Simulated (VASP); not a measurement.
A run of VASP 6.6.1:

The input POSCAR:

```
Rb
1.0
   -2.8025000000      2.8025000000      2.8025000000
    2.8025000000     -2.8025000000      2.8025000000
    2.8025000000      2.8025000000     -2.8025000000
Rb
1
Direct
    0.0000000000      0.0000000000      0.0000000000
```

Contents of INCAR.step1:

```
SYSTEM = Rb
  PREC = Accurate
  ENCUT = 520
  ISMEAR = 1
  SIGMA = 0.1
  LREAL = .False.
  LASPH = .True.
  NELM = 80
  NBANDS = 10
  GGA = PE
  ALGO = Normal
  EDIFF = 1E-4
  LWAVE = .True.
  LCHARG = .False.
```

The input INCAR.step2:

```
SYSTEM = Rb
  PREC = Accurate
  ENCUT = 520
  EDIFF = 1E-7
  ISMEAR = 1
  SIGMA = 0.1
  LREAL = .False.
  LASPH = .True.
  NELM = 80
  ALGO = Normal
  ISIF = 2
  LWAVE = .False.
  LCHARG = .False.
  METAGGA = R2SCAN
  LMIXTAU = .True.
  LUSE_VDW = .True.
  IVDW_NL = 2
  BPARAM = 11.95
  CPARAM = 0.0093
  NBANDS = 10
  ISTART = 1
```

The input KPOINTS:

```
Automatic mesh
0
Gamma
  6 6 6
  0 0 0
```

Potentials or basis: VASP PAW PBE potentials, release 64 (Rb_sv).

Launch:

```sh
$ cat potpaw_PBE.64/Rb_sv/POTCAR > POTCAR
$ cp INCAR.step1 INCAR
$ mpirun -np 1 vasp_std > vasp.out
$ cp INCAR.step2 INCAR
$ mpirun -np 1 vasp_std > vasp.out
```

Hardware: 1 thread of AMD EPYC 7R13 Processor (Zen 3) (shared host).

Task: How long does it take, and how much memory?

Result: Run time: 100 s on 1 thread of AMD EPYC 7R13 Processor (Zen 3), on a shared host, peak memory 0.36 GiB. Counts: k points 16.
